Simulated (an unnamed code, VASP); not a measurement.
Two plane-wave programs on Si2W

Contents of INCAR:

```
ALGO = Normal
EDIFF = 1E-7
ENCUT = 520
GGA = PE
ISIF = 2
ISMEAR = 0
LASPH = True
LCHARG = False
LREAL = False
LWAVE = False
NBANDS = 56
NELM = 60
PREC = Accurate
SIGMA = 0.15
```

File KPOINTS:

```
k-points
0
Gamma
  10 10 6
```

File POSCAR:

```
Si2W
1.0
    3.2289953136     -3.2289953136      0.0000000000
   -3.2289953136     -3.2289953136      0.0000000000
    0.0000000000      0.0000000000     -7.8668278190
Si W
8 4
Direct
    0.0000000000      0.0000000000      0.6654255941
    0.5000000000      0.0000000000      0.1654255941
    0.5000000000      0.5000000000      0.6654255941
    0.0000000000      0.5000000000      0.1654255941
    0.0000000000      0.0000000000      0.3345744059
    0.5000000000      0.0000000000      0.8345744059
    0.5000000000      0.5000000000      0.3345744059
    0.0000000000      0.5000000000      0.8345744059
    0.0000000000      0.5000000000      0.5025423208
    0.5000000000      0.5000000000      0.0000000000
    0.5000000000      1.0000000000      0.5000000000
    0.0000000000      1.0000000000      0.0000000000
```

Input for the unnamed code:

```yaml
crystal:
  lattice:
    - [3.2289953136, -3.2289953136, 0.0]
    - [-3.2289953136, -3.2289953136, 0.0]
    - [0.0, 0.0, -7.866827819]
  atoms:
    - { symbol: Si, position: [0.0, 0.0, 0.6654255941] }
    - { symbol: Si, position: [0.5, 0.0, 0.1654255941] }
    - { symbol: Si, position: [0.5, 0.5, 0.6654255941] }
    - { symbol: Si, position: [0.0, 0.5, 0.1654255941] }
    - { symbol: Si, position: [0.0, 0.0, 0.3345744059] }
    - { symbol: Si, position: [0.5, 0.0, 0.8345744059] }
    - { symbol: Si, position: [0.5, 0.5, 0.3345744059] }
    - { symbol: Si, position: [0.0, 0.5, 0.8345744059] }
    - { symbol: W, position: [0.0, 0.5, 0.5025423208] }
    - { symbol: W, position: [0.5, 0.5, 0.0] }
    - { symbol: W, position: [0.5, 1.0, 0.5] }
    - { symbol: W, position: [0.0, 1.0, 0.0] }
basis:
  ecutwfc: 420
kpoints:
  mp_grid: { grid: [10, 10, 6] }
hamiltonian:
  xc: pbe
scf:
  occupations: { method: gaussian, width: 0.15 }
output:
  forces: true
  stress: true
  eigenvalues: true
```

Alike in both runs: task single point; functional PBE; k mesh 10 × 10 × 6; occupations gaussian, width 0.15 eV; no spin polarisation.

|  | VASP | unnamed code |
| --- | --- | --- |
| version | VASP 6.6.1 | unnamed code |
| potentials or method | VASP PAW PBE potentials, release 64 (Si, W_sv) | scalar-relativistic, plane waves, PAW |
| plane-wave cutoff (eV) | 520 | 420 |
| valence electrons in the cell | 88 | 88 |

The unnamed code gave:

| Quantity | Value |
| --- | --- |
| gap on the k mesh at the Fermi level (eV) | none |
| pressure (GPa) | 0.1 |
| traceless stress, the component that is largest in VASP (GPa) | 0.10 |
| rms of the force components (eV/Å) | 0.066 |

Q: Estimate VASP's values.

A: gap on the k mesh at the Fermi level (eV): none; pressure (GPa): 0.1; traceless stress, the component that is largest in VASP (GPa): 0.05; rms of the force components (eV/Å): 0.066.

Atom by atom the forces differ by 0.001 eV/Å (rms over components). A gap of «none» marks a metal or a gap that the smearing closes.

Neither program's run includes spin-orbit coupling.

Time and hardware:

|  | unnamed code | VASP |
| --- | --- | --- |
| wall time | 34 s | not given |
| run on | 1 thread | 1 core |
| processor | Intel Xeon 6975P-C (Granite Rapids) | Intel Xeon 8259CL |
| launch command | `dft run input.yaml --threads 1 --pin off --max-ram 2560MiB --backend cpu --events-out ev --progress --plain --runs-dir out` | `mpirun -np 1 vasp_std > vasp.out` |

Each run was timed once on a shared host, so it is rough. A run may also have computed things that aren't shown. The unnamed code was a development build.
